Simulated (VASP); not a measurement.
Here is a VASP 6.6.1 calculation.

Contents of POSCAR:

```
Cs
1.0
   -2.3578710000      2.3578710000      1.9413540000
    2.3578710000     -2.3578710000      1.9413540000
    2.3578710000      2.3578710000     -1.9413540000
Cs
1
Direct
    0.0000000000      0.0000000000      0.0000000000
```

INCAR.step1

```
SYSTEM = Cs
ALGO = Normal
EDIFF = 1E-5
ENCUT = 550
GGA = PE
GGA_COMPAT = .False.
ISMEAR = -1
LASPH = .True.
LCHARG = .False.
LREAL = .False.
LWAVE = .True.
NBANDS = 10
NELM = 120
PREC = Accurate
SIGMA = 0.1
```

The input INCAR.step2:

```
SYSTEM = Cs
ALGO = Normal
EDIFF = 1E-6
ENCUT = 550
GGA_COMPAT = .False.
ISIF = 2
ISMEAR = -1
ISTART = 1
LASPH = .True.
LCHARG = .True.
LELF = .True.
LMIXTAU = .True.
LREAL = .False.
LVHAR = .True.
LWAVE = .False.
METAGGA = R2SCAN
NBANDS = 10
NELM = 120
PREC = Accurate
SIGMA = 0.1
```

File KPOINTS:

```
k-points
0
Gamma
  11 11 11
  0 0 0
```

Potentials or basis: VASP PAW PBE potentials, release 64 (Cs_sv).

The run is started by

```bash
$ cat potpaw_PBE.64/Cs_sv/POTCAR > POTCAR
$ cp INCAR.step1 INCAR
$ mpirun -np 1 vasp_std > vasp.out
$ cp INCAR.step2 INCAR
$ mpirun -np 1 vasp_std > vasp.out
```

Predict the pressure.

6.3 GPa.

Predict the band gap on the k mesh.

zero (an odd number of electrons rules out a gap without spin polarisation).

Stress tensor (GPa, compression positive):
```
6.37 0.00 0.00
0.00 6.37 0.00
0.00 0.00 6.03
```

Caveat: the cell stands under pressure; the PAW data sets were made with another functional, which shifts forces and pressure a little; spin-orbit coupling is left out, which moves the levels of the heavy elements.

The r2SCAN single point behind this took 1.9 min (wall time) on one MPI rank of Intel Xeon (Emerald Rapids). The host was shared with other jobs.
